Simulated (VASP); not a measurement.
# Y (P6_3/mmc) in VASP: further runs, part 2 of 2

VASP 6.6.1. Earlier steps stand in the parts before.

## 3. Single point, PBE

Input file INCAR:

```
SYSTEM = Y
  ALGO = Normal
  EDIFF = 1E-6
  ENCUT = 500
  GGA = PE
  GGA_COMPAT = .False.
  ISIF = 2
  ISMEAR = -1
  LASPH = .True.
  LCHARG = .False.
  LREAL = .False.
  LWAVE = .False.
  NBANDS = 18
  NELM = 120
  PREC = Accurate
  SIGMA = 0.025851999786435532
```

Input file KPOINTS:

```
k-points
0
Gamma
  6 6 4
  0 0 0
```

Input file POSCAR:

```
Y
1.0
    3.6514992371      0.0000000000      0.0000000000
   -1.8257496185      3.1622911012      0.0000000000
    0.0000000000      0.0000000000      5.7474000000
Y
2
Direct
    0.3333333333      0.6666666667      0.2500000000
    0.6666666667      0.3333333333      0.7500000000
```

Potentials or basis: VASP PAW PBE potentials, release 64 (Y_sv).

Launch:

```sh
cat potpaw_PBE.64/Y_sv/POTCAR > POTCAR
mpirun -np 1 vasp_std > vasp.out
```

OUTCAR:

```text
SYSTEM = Y
   EDIFF = 1E-6
   ENCUT = 500
   GGA = PE
   ISIF = 2
   ISMEAR = -1
   LASPH = .True.
   LREAL = .False.
   NELM = 120
   PREC = Accurate

 ion  position               nearest neighbor table
   1  0.333  0.667  0.250-   2 3.56   2 3.56   2 3.56   2 3.56   2 3.56   2 3.56
   2  0.667  0.333  0.750-   1 3.56   1 3.56   1 3.56   1 3.56   1 3.56   1 3.56

  LATTYP: Found a hexagonal cell.
 ALAT       =     3.6514992371
 C/A-ratio  =     1.5739836234

  Lattice vectors:

 A1 = (   3.6514992371,   0.0000000000,   0.0000000000)
 A2 = (  -1.8257496185,   3.1622911012,   0.0000000000)
 A3 = (   0.0000000000,   0.0000000000,   5.7474000000)

Analysis of symmetry for initial positions (statically):
=====================================================================
 Subroutine PRICEL returns:
 Original cell was already a primitive cell.

 Routine SETGRP: Setting up the symmetry group for a
 hexagonal supercell.

 Subroutine GETGRP returns: Found 24 space group operations
 (whereof 12 operations were pure point group operations)
 out of a pool of 24 trial point group operations.

The static configuration has the point symmetry D_3d.
 The point group associated with its full space group is D_6h.

Analysis of symmetry for dynamics (positions and initial velocities):
=====================================================================
 Subroutine PRICEL returns:
 Original cell was already a primitive cell.

 Routine SETGRP: Setting up the symmetry group for a
 hexagonal supercell.

 Subroutine GETGRP returns: Found 24 space group operations
 (whereof 12 operations were pure point group operations)
 out of a pool of 24 trial point group operations.

The dynamic configuration has the point symmetry D_3d.
 The point group associated with its full space group is D_6h.

 Subroutine INISYM returns: Found 24 space group operations
 (whereof 12 operations are pure point group operations),
 and found     1 'primitive' translations

----------------------------------------------------------------------------------------

                                     Primitive cell

  volume of cell :      66.3658

  direct lattice vectors                    reciprocal lattice vectors
     3.651499237  0.000000000  0.000000000     0.273860115  0.158113211  0.000000000
    -1.825749618  3.162291101  0.000000000     0.000000000  0.316226422  0.000000000
     0.000000000  0.000000000  5.747400000     0.000000000  0.000000000  0.173991718

  length of vectors
     3.651499237  3.651499237  5.747400000     0.316226422  0.316226422  0.173991718

  position of ions in fractional coordinates (direct lattice)
     0.333333333  0.666666667  0.250000000
     0.666666667  0.333333333  0.750000000

  ion indices of the primitive-cell ions
   primitive index   ion index
                 1           1
                 2           2

----------------------------------------------------------------------------------------

 KPOINTS: k-points

Automatic generation of k-mesh.
 Grid dimensions read from file:
 generate k-points for:    6    6    4

 Generating k-lattice:

  Cartesian coordinates                     Fractional coordinates (reciprocal lattice)
     0.045643352  0.026352202  0.000000000     0.166666667  0.000000000  0.000000000
     0.000000000  0.052704404  0.000000000     0.000000000  0.166666667  0.000000000
     0.000000000  0.000000000  0.043497929     0.000000000  0.000000000  0.250000000

  Length of vectors
     0.052704404  0.052704404  0.043497929

  Shift w.r.t. Gamma in fractional coordinates (k-lattice)
     0.000000000  0.000000000  0.000000000

 Subroutine IBZKPT returns following result:
 ===========================================

 Found     21 irreducible k-points:

 Following reciprocal coordinates:
            Coordinates               Weight
  0.000000  0.000000  0.000000      1.000000
  0.166667 -0.000000  0.000000      6.000000
  0.333333 -0.000000  0.000000      6.000000
  0.500000 -0.000000  0.000000      3.000000
  0.166667  0.166667  0.000000      6.000000
  0.333333  0.166667  0.000000     12.000000
[... 13 lines left out ...]
  0.333333  0.166667  0.500000     12.000000
  0.333333  0.333333  0.500000      2.000000
   k-points           NKPTS =     21   k-points in BZ     NKDIM =     21   number of bands    NBANDS=     18
   number of dos      NEDOS =    301   number of ions     NIONS =      2
   total plane-waves  NPLWV =  32928
   dimension x,y,z NGX =    28 NGY =   28 NGZ =   42
   dimension x,y,z NGXF=    56 NGYF=   56 NGZF=   84
   ions per type =               2
   NGX,Y,Z   is equivalent  to a cutoff of  12.75, 12.75, 12.15 a.u.
   NGXF,Y,Z  is equivalent  to a cutoff of  25.50, 25.50, 24.30 a.u.
 SYSTEM =  Y
   PREC   = accura    normal or accurate (medium, high low for compatibility)
   ISTART =      0    job   : 0-new  1-cont  2-samecut
   ICHARG =      2    charge: 1-file 2-atom 10-const
   ISPIN  =      1    spin polarized calculation?
   LNONCOLLINEAR =      F non collinear calculations
   LSORBIT =      F    spin-orbit coupling
   LASPH  =      T    aspherical Exc in radial PAW
   ENCUT  =  500.0 eV  36.75 Ry    6.06 a.u.   6.66  6.66 10.48*2*pi/ulx,y,z
   NELM   =    120;   NELMIN=  2; NELMDL= -5     # of ELM steps
   EDIFF  = 0.1E-05   stopping-criterion for ELM
   LREAL  =      F    real-space projection
   EDIFFG = 0.1E-04   stopping-criterion for IOM
   NSW    =      0    number of steps for IOM
   IBRION =     -1    ionic relax: 0-MD 1-quasi-New 2-CG
   NFREE  =      0    steps in history (QN), initial steepest desc. (CG)
   ISIF   =      2    stress and relaxation
   ISYM   =      2    0-nonsym 1-usesym 2-fastsym
   POTIM  = 0.5000    time-step for ionic-motion
   TEBEG  =    0.0;   TEEND  =   0.0 temperature during run
   PSTRESS=    0.0 pullay stress
   NELECT =      22.0000    total number of electrons
   NUPDOWN=      -1.0000    fix difference up-down
   EMIN   =  10.00;   EMAX   =-10.00  energy-range for DOS
   EFERMI =   0.00;   METHOD = LEGACY
   ISMEAR =    -1;   SIGMA  =   0.03  broadening in eV -4-tet -1-fermi 0-gaus
   EFERMI_NEDOS =   21; number of points for ismear=-14 and -15
   IALGO  =     38    algorithm
   IMIX   =      4    mixing-type and parameters
     AMIX     =   0.40;   BMIX     =  1.00
     AMIX_MAG =   1.60;   BMIX_MAG =  1.00
  volume/ion in A,a.u.               =      33.18       223.93
  Fermi-wavevector in a.u.,A,eV,Ry     =   1.133011  2.141081 17.465997  1.283715
  Thomas-Fermi vector in A             =   2.269713
   LORBIT       =      0    0 simple, 1 ext, 2 COOP (PROOUT), +10 PAW based schemes
   GGA     = PE    functional components
   LHFCALC =     F    Hartree Fock is set to
   AEXX    =    0.0000 exact exchange contribution
   IVDW    =     0    specifies the selected vdW correction
   LEPSILON=     F    determine dielectric tensor
   LRPA    =     F    only Hartree local field effects (RPA)
 non-spin polarized calculation
  energy-cutoff  :      500.00
  volume of cell :       66.37
 maximum number of plane-waves:      1701
 NGX is ok and might be reduce to    28

 number of electron      22.0000000 magnetization

 Free energy of the ion-electron system (eV)
  ---------------------------------------------------
  ext. energy  EPLUGINS =         0.00000000
  ---------------------------------------------------
  free energy    TOTEN  =       -12.88165054 eV

  energy without entropy =      -12.87333953  energy(sigma->0) =      -12.87749504

 E-fermi :   3.0050     XC(G=0):  -9.3890

 val. band max:        2.9570508709   @ k =   0.3333   0.1667   0.2500
 cond. band min:       3.0132494758   @ k =   0.5000  -0.0000   0.5000
 fundamental gap:      0.0561986049
 Fermi energy:         3.0049671528

 k-point     1 :       0.0000    0.0000    0.0000
  band No.  band energies     occupation
      1     -39.7726      2.00000
      2     -39.7036      2.00000
      3     -20.0252      2.00000
      4     -19.5765      2.00000
      5     -19.5765      2.00000
      6     -19.4917      2.00000
[... 10 lines left out ...]
     17       5.7313      0.00000
     18       5.7313      0.00000
[... 400 lines left out ...]
 k-point    21 :       0.3333    0.3333    0.5000
  band No.  band energies     occupation
      1     -39.7001      2.00000
      2     -39.7001      2.00000
      3     -19.9127      2.00000
      4     -19.9127      2.00000
      5     -19.7832      2.00000
      6     -19.7832      2.00000
[... 10 lines left out ...]
     17       7.4294      0.00000
     18       7.4294      0.00000

------------------------ aborting loop because EDIFF is reached ----------------------------------------

  FORCE on cell =-STRESS in cart. coord.  units (eV):
  Direction    XX          YY          ZZ          XY          YZ          ZX
  --------------------------------------------------------------------------------------
  -------------------------------------------------------------------------------------
  Total        0.0411424      0.0411424     -0.5206341      0.0000000      0.0000000      0.0000000
  in kB        0.9932437      0.9932437    -12.5689420      0.0000000      0.0000000      0.0000000
  external PRESSURE =      -3.5274849 kB  Pullay stress =       0.0000000 kB

 VOLUME and BASIS-vectors are now :
 -----------------------------------------------------------------------------
  energy-cutoff  :      500.00
  volume of cell :       66.37
      direct lattice vectors                 reciprocal lattice vectors
     3.651499237  0.000000000  0.000000000     0.273860115  0.158113211  0.000000000
    -1.825749618  3.162291101  0.000000000     0.000000000  0.316226422  0.000000000
     0.000000000  0.000000000  5.747400000     0.000000000  0.000000000  0.173991718

 POSITION                                       TOTAL-FORCE (eV/Angst)
 -----------------------------------------------------------------------------------
     -0.00000      2.10819      1.43685        -0.000000      0.000000      0.000000
      1.82575      1.05410      4.31055         0.000000     -0.000000      0.000000
 -----------------------------------------------------------------------------------
    total drift:                                0.000000     -0.000000      0.000000

  FREE ENERGIE OF THE ION-ELECTRON SYSTEM (eV)
  ---------------------------------------------------
  free  energy   TOTEN  =       -12.8816505404 eV

  energy  without entropy=      -12.8733395347  energy(sigma->0) =      -12.87749504
```

stdout:

```text
POSCAR found type information on POSCAR Y
 POSCAR found :  1 types and       2 ions
 scaLAPACK will be used
 LDA part: xc-table for (Slater+PW92), standard interpolation
 POSCAR, INCAR and KPOINTS ok, starting setup
 FFT: planning ... GRIDC
 FFT: planning ... GRID_SOFT
 FFT: planning ... GRID
 WAVECAR not read
 entering main loop
```

It used 28 s of CPU time on 1 thread of Intel(R) Xeon(R) Processor (Emerald Rapids) (shared host).

What came out:

```yaml
Free_energy: -12.8817 eV
Pressure: -0.4 GPa
Band_gap_on_the_k_mesh: zero (bands 11 and 12 overlap by 1.38 eV)
```

Levels at points of the mesh, in eV from the Fermi level:
| k point | band 8 | band 9 | band 10 | band 11 | band 12 | band 13 | band 14 | band 15 |
| --- | --- | --- | --- | --- | --- | --- | --- | --- |
| (0.00, 0.00, 0.00) | -22.46 | -4.73 | -1.91 | 0.78 | 1.69 | 1.69 | 1.96 | 2.27 |
| (0.50, 0.00, 0.00) | -22.55 | -1.72 | -1.22 | -0.86 | -0.17 | 1.31 | 1.43 | 1.97 |
| (0.00, 0.00, 0.50) | -22.54 | -3.31 | -3.31 | 0.88 | 0.88 | 1.61 | 1.61 | 1.61 |
| (0.50, 0.00, 0.50) | -22.60 | -1.69 | -1.69 | 0.01 | 0.01 | 1.30 | 1.30 | 2.70 |

## 4. Single point, PBE, non-collinear spin, zero start, spin-orbit coupling

Input file INCAR:

```
SYSTEM = Y
PREC = Accurate ; ENCUT = 500
EDIFF = 1E-6 ; ISMEAR = -1
SIGMA = 0.2585199978643553 ; LREAL = .FALSE.
LASPH = .TRUE. ; NELM = 200
ALGO = Normal ; ISIF = 2
LWAVE = .FALSE. ; LCHARG = .FALSE.
LNONCOLLINEAR = .TRUE. ; MAGMOM = 0 0 0 0 0 0
LORBIT = 11 ; LSORBIT = .TRUE.
GGA_COMPAT = .FALSE. ; LORBMOM = .TRUE.
LMAXMIX = 4 ; GGA = PE
NBANDS = 34
```

Input file KPOINTS:

```
regular mesh
0
G
  2 2 1
  0 0 0
```

POSCAR is that of step 3.

Launch:

```sh
cat potpaw_PBE.64/Y_sv/POTCAR > POTCAR
mpirun -np 1 vasp_ncl > vasp.out
```

Run time: 35 s. Hardware: 1 thread of Intel Xeon (Emerald Rapids), shared host; peak memory 0.29 GiB.

It converged, with:

```yaml
Free_energy: -14.4249 eV
Pressure: -7.4 GPa
Net_moment: 0.00 μB per cell
Valence_electrons_inside_the_program's_atomic_spheres: Y 9.40
```

Stress tensor (GPa, compression positive):
```
-6.94  0.00  0.00
 0.00 -6.94  0.00
 0.00  0.00 -8.39
```

Moments on the atoms (μB; x, y, z):
```
Y   0.00 0.00 0.00
Y   0.00 0.00 0.00
```

Caveat: the k points lie up to 1.09 Å⁻¹ apart, too coarse for converged energies, forces and pressures; so wide a smearing shifts energies and pressures.

## 5. Single point, PBE

Input file INCAR:

```
PREC = Accurate
ENCUT = 500
EDIFF = 1E-6
ISMEAR = 1
SIGMA = 0.16
LREAL = False
LASPH = True
NELM = 120
ALGO = Normal
ISIF = 2
LWAVE = False
LCHARG = True
GGA = PE
LELF = True
LVHAR = True
NBANDS = 18
GGA_COMPAT = False
```

Input file KPOINTS:

```
Automatic mesh
0
Gamma
  6 6 4
```

POSCAR is that of step 4.

Potentials or basis: VASP PAW PBE potentials, release 64 (Y_sv).

Launch:

```sh
cat potpaw_PBE.64/Y_sv/POTCAR > POTCAR
mpirun -np 1 vasp_std > vasp.out
```

OUTCAR:

```text
PREC = Accurate
   ENCUT = 500
   EDIFF = 1E-6
   ISMEAR = 1
   LREAL = False
   LASPH = True
   NELM = 120
   ISIF = 2
   GGA = PE

 ion  position               nearest neighbor table
   1  0.333  0.667  0.250-   2 3.56   2 3.56   2 3.56   2 3.56   2 3.56   2 3.56
   2  0.667  0.333  0.750-   1 3.56   1 3.56   1 3.56   1 3.56   1 3.56   1 3.56

  LATTYP: Found a hexagonal cell.
 ALAT       =     3.6514992371
 C/A-ratio  =     1.5739836234

  Lattice vectors:

 A1 = (   3.6514992371,   0.0000000000,   0.0000000000)
 A2 = (  -1.8257496185,   3.1622911012,   0.0000000000)
 A3 = (   0.0000000000,   0.0000000000,   5.7474000000)

Analysis of symmetry for initial positions (statically):
=====================================================================
 Subroutine PRICEL returns:
 Original cell was already a primitive cell.

 Routine SETGRP: Setting up the symmetry group for a
 hexagonal supercell.

 Subroutine GETGRP returns: Found 24 space group operations
 (whereof 12 operations were pure point group operations)
 out of a pool of 24 trial point group operations.

The static configuration has the point symmetry D_3d.
 The point group associated with its full space group is D_6h.

Analysis of symmetry for dynamics (positions and initial velocities):
=====================================================================
 Subroutine PRICEL returns:
 Original cell was already a primitive cell.

 Routine SETGRP: Setting up the symmetry group for a
 hexagonal supercell.

 Subroutine GETGRP returns: Found 24 space group operations
 (whereof 12 operations were pure point group operations)
 out of a pool of 24 trial point group operations.

The dynamic configuration has the point symmetry D_3d.
 The point group associated with its full space group is D_6h.

 Subroutine INISYM returns: Found 24 space group operations
 (whereof 12 operations are pure point group operations),
[... 107 lines left out ...]
   ISMEAR =     1;   SIGMA  =   0.16  broadening in eV -4-tet -1-fermi 0-gaus
   EFERMI_NEDOS =   21; number of points for ismear=-14 and -15
   IALGO  =     38    algorithm
   IMIX   =      4    mixing-type and parameters
     AMIX     =   0.40;   BMIX     =  1.00
     AMIX_MAG =   1.60;   BMIX_MAG =  1.00
  volume/ion in A,a.u.               =      33.18       223.93
  Fermi-wavevector in a.u.,A,eV,Ry     =   1.133011  2.141081 17.465997  1.283715
  Thomas-Fermi vector in A             =   2.269713
   LORBIT       =      0    0 simple, 1 ext, 2 COOP (PROOUT), +10 PAW based schemes
   GGA     = PE    functional components
   LHFCALC =     F    Hartree Fock is set to
   AEXX    =    0.0000 exact exchange contribution
   IVDW    =     0    specifies the selected vdW correction
   LEPSILON=     F    determine dielectric tensor
   LRPA    =     F    only Hartree local field effects (RPA)
 non-spin polarized calculation
 Methfessel and Paxton  Order N= 1 SIGMA  =   0.16
  energy-cutoff  :      500.00
  volume of cell :       66.37
 maximum number of plane-waves:      1701
 NGX is ok and might be reduce to    28

 number of electron      22.0000000 magnetization

 Free energy of the ion-electron system (eV)
  ---------------------------------------------------
  ext. energy  EPLUGINS =         0.00000000
  ---------------------------------------------------
  free energy    TOTEN  =       -12.87723378 eV

  energy without entropy =      -12.87405868  energy(sigma->0) =      -12.87617541

 E-fermi :   3.0054     XC(G=0):  -9.3889

 val. band max:        2.9570176202   @ k =   0.3333   0.1667   0.2500
 cond. band min:       3.0131817749   @ k =   0.5000  -0.0000   0.5000
 fundamental gap:      0.0561641547
 Fermi energy:         3.0053589402

 k-point     1 :       0.0000    0.0000    0.0000
  band No.  band energies     occupation
      1     -39.7716      2.00000
      2     -39.7026      2.00000
      3     -20.0243      2.00000
      4     -19.5755      2.00000
      5     -19.5755      2.00000
      6     -19.4908      2.00000
[... 418 lines left out ...]
      5     -19.7822      2.00000
      6     -19.7822      2.00000
[... 10 lines left out ...]
     17       7.4297      0.00000
     18       7.4297      0.00000

------------------------ aborting loop because EDIFF is reached ----------------------------------------

  FORCE on cell =-STRESS in cart. coord.  units (eV):
  Direction    XX          YY          ZZ          XY          YZ          ZX
  --------------------------------------------------------------------------------------
  -------------------------------------------------------------------------------------
  Total        0.0043868      0.0043868     -0.4936665      0.0000000      0.0000000     -0.0000000
  in kB        0.1059037      0.1059037    -11.9179004      0.0000000      0.0000000     -0.0000000
  external PRESSURE =      -3.9020310 kB  Pullay stress =       0.0000000 kB

 VOLUME and BASIS-vectors are now :
 -----------------------------------------------------------------------------
  energy-cutoff  :      500.00
  volume of cell :       66.37
      direct lattice vectors                 reciprocal lattice vectors
     3.651499237  0.000000000  0.000000000     0.273860115  0.158113211  0.000000000
    -1.825749618  3.162291101  0.000000000     0.000000000  0.316226422  0.000000000
     0.000000000  0.000000000  5.747400000     0.000000000  0.000000000  0.173991718

 POSITION                                       TOTAL-FORCE (eV/Angst)
 -----------------------------------------------------------------------------------
     -0.00000      2.10819      1.43685         0.000000     -0.000000      0.000000
      1.82575      1.05410      4.31055        -0.000000      0.000000      0.000000
 -----------------------------------------------------------------------------------
    total drift:                                0.000000     -0.000000      0.000000

  FREE ENERGIE OF THE ION-ELECTRON SYSTEM (eV)
  ---------------------------------------------------
  free  energy   TOTEN  =       -12.8772337759 eV

  energy  without entropy=      -12.8740586762  energy(sigma->0) =      -12.87617541
```

stdout:

```text
POSCAR found type information on POSCAR Y
 POSCAR found :  1 types and       2 ions
 scaLAPACK will be used
 LDA part: xc-table for (Slater+PW92), standard interpolation
 POSCAR, INCAR and KPOINTS ok, starting setup
 FFT: planning ... GRIDC
 FFT: planning ... GRID_SOFT
 FFT: planning ... GRID
 WAVECAR not read
 entering main loop
```

Run time: 38 s. Hardware: 1 thread of Intel Xeon 8481C, shared host; peak memory 0.19 GiB.

Results:

* Free energy: -12.8772 eV
* Pressure: -0.4 GPa
* Band gap on the k mesh: zero (bands 11 and 12 overlap by 1.38 eV)

Stress tensor (GPa, compression positive):
```
 0.01  0.00  0.00
 0.00  0.01  0.00
 0.00  0.00 -1.19
```

Levels at points of the mesh, in eV from the Fermi level:
```csv
k point,band 9,band 10,band 11,band 12,band 13,band 14
"(0.00, 0.00, 0.00)",-4.73,-1.91,0.78,1.69,1.69,1.96
"(0.50, 0.00, 0.00)",-1.72,-1.22,-0.86,-0.17,1.31,1.43
"(0.00, 0.00, 0.50)",-3.31,-3.31,0.88,0.88,1.61,1.61
"(0.50, 0.00, 0.50)",-1.69,-1.69,0.01,0.01,1.30,1.30
```

## 6. Summary

```tsv
level	spin	k mesh	smearing	gap on the mesh (eV)	pressure (GPa)
revPBE	off	2 × 6 × 4	gaussian 0.1 eV	none	-1.2
PBE	off	6 × 6 × 4	fermi-dirac 0.025852 eV	none	-0.4
PBE	non-collinear, zero start, SOC	2 × 2 × 1	fermi-dirac 0.25852 eV	-	-7.4
PBE	off	6 × 6 × 4	methfessel-paxton 0.16 eV	none	-0.4
```

Alike in all rows: task single point; potentials or basis VASP PAW PBE potentials, release 64 (Y_sv); cell as given; cutoff (eV) 500.

Caveats: some runs use coarse meshes; the PAW data sets were made with another functional, which shifts forces and pressure a little (at least some runs); so wide a smearing shifts energies and pressures (at least some runs).

Absolute energies hang on the potentials; compare differences alone.

The gap in the log of VASP goes by the Fermi energy; the results here count the filled bands.